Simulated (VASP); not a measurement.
A run of VASP 6.6.1 is set up as follows.

INCAR

```
ALGO = Normal
EDIFF = 1E-6
ENCUT = 600
GGA = PE
GGA_COMPAT = F
ISIF = 2
ISMEAR = -1
LASPH = T
LCHARG = F
LREAL = F
LWAVE = F
NBANDS = 39
NELM = 120
PREC = Accurate
SIGMA = 0.1031
```

KPOINTS

```
k-points
0
Gamma
  3 4 5
```

Contents of POSCAR:

```
SiSO3
1.0
    4.7246120000      0.0000000000      3.8058630000
    0.0000000000      5.0174840000      0.0000000000
   -1.6021800000      0.0000000000      3.8058630000
S O Si
2 6 2
Direct
    0.3381000000      0.7500000000      0.5866000000
    0.6619000000      0.2500000000      0.4134000000
    0.8283000000      0.0297000000      0.3036000000
    0.1717000000      0.5297000000      0.6964000000
    0.1717000000      0.9703000000      0.6964000000
    0.8283000000      0.4703000000      0.3036000000
    0.6221000000      0.2500000000      0.8169000000
    0.3779000000      0.7500000000      0.1831000000
    0.1979000000      0.2500000000      0.1402000000
    0.8021000000      0.7500000000      0.8598000000
```

Potentials or basis: VASP PAW PBE potentials, release 64 (S, O, Si).

Command:

```console
$ cat potpaw_PBE.64/S/POTCAR potpaw_PBE.64/O/POTCAR potpaw_PBE.64/Si/POTCAR > POTCAR
$ mpirun -np 1 vasp_std > vasp.out
```

Problem. What does it give for the largest force?

Solution. 4.152 eV/Å.

Problem. Predict the band gap on the k mesh.

Solution. 2.81 eV (least direct gap 2.82 eV).

Problem. Predict the pressure.

Solution. 8.6 GPa.

Forces on the atoms (eV/Å):
```
S    3.610  0.000 -1.395
S   -3.610  0.000  1.395
O    1.965 -3.651 -0.204
O   -1.965 -3.651  0.204
O   -1.965  3.651  0.204
O    1.965  3.651 -0.204
O    0.453  0.000 -1.700
O   -0.453  0.000  1.700
Si   0.716  0.000 -0.517
Si  -0.716  0.000  0.517
```

Caveat: the stress differs along the axes, from -2 to 20 GPa; forces of over 1 eV/Å act on the atoms, so gaps and moduli don't describe the material at rest. A k mesh can miss the band edges.

Cost: the PBE single point behind this (10 atoms in its input) took 1.8 min (wall time) on one MPI rank of Intel Xeon 8481C. The host was shared with other jobs, which can slow a run.
